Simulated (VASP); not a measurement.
# MgS: single point with HSE06

The system is MgS.

```
Mg S
1.0
     3.64543    0.00000    0.00000
    -1.82272    3.15704    0.00000
     0.00000    0.00000    6.14736
Mg S
2 2
Cartesian
  0.0000 0.0000 0.0000
  0.0000 0.0000 3.0737
  0.0000 2.1047 1.5368
  1.8227 1.0523 4.6105
```

* Program: VASP 6.6.1
* Task: single point
* Functional: HSE06
* Potentials or basis: VASP PAW PBE potentials, release 64 (Mg, S)
* Cutoff: 520 eV
* k mesh: 6 × 6 × 4
* Occupations: gaussian, width 0.01 eV
* Spin: no spin polarisation
* Dipole correction: no
* Grid for exact exchange (PRECFOCK): Normal
* Further INCAR settings: ALGO = Normal; EDIFF = 1e-06; NBANDS = 16
* Share of exact exchange: 0.25
* Screening parameter: 0.2079 1/Å

```json
{
 "Pressure": "-0.7 GPa",
 "Band gap on the k mesh": "4.41 eV (least direct gap 4.62 eV)"
}
```

Stress tensor (GPa, compression positive):
```
-0.63  0.00  0.00
 0.00 -0.63  0.00
 0.00  0.00 -0.75
```

Levels at points of the mesh, in eV from the valence-band top:
| k point | band 4 | band 5 | band 6 | band 7 | band 8 | band 9 | band 10 | band 11 | band 12 | band 13 |
| --- | --- | --- | --- | --- | --- | --- | --- | --- | --- | --- |
| (0.00, 0.00, 0.00) | -0.53 | -0.53 | -0.24 | 0.00 | 0.00 | 4.62 | 5.68 | 7.93 | 9.03 | 9.03 |
| (0.50, 0.00, 0.00) | -3.94 | -3.10 | -1.79 | -1.74 | -0.67 | 5.03 | 5.44 | 5.98 | 8.10 | 9.39 |
| (0.00, 0.00, 0.50) | -3.22 | -0.27 | -0.27 | -0.27 | -0.27 | 5.90 | 5.90 | 8.74 | 8.74 | 8.74 |
| (0.50, 0.00, 0.50) | -4.94 | -1.63 | -1.63 | -1.26 | -1.26 | 5.02 | 5.02 | 6.33 | 6.33 | 10.23 |

It took 24 min on 1 thread of Intel(R) Xeon(R) 6975P-C (Granite Rapids), on a shared host, peak memory 0.32 GiB.

Caveat: the PAW data sets were made with another functional, which shifts forces and pressure a little. A k mesh can miss the band edges.
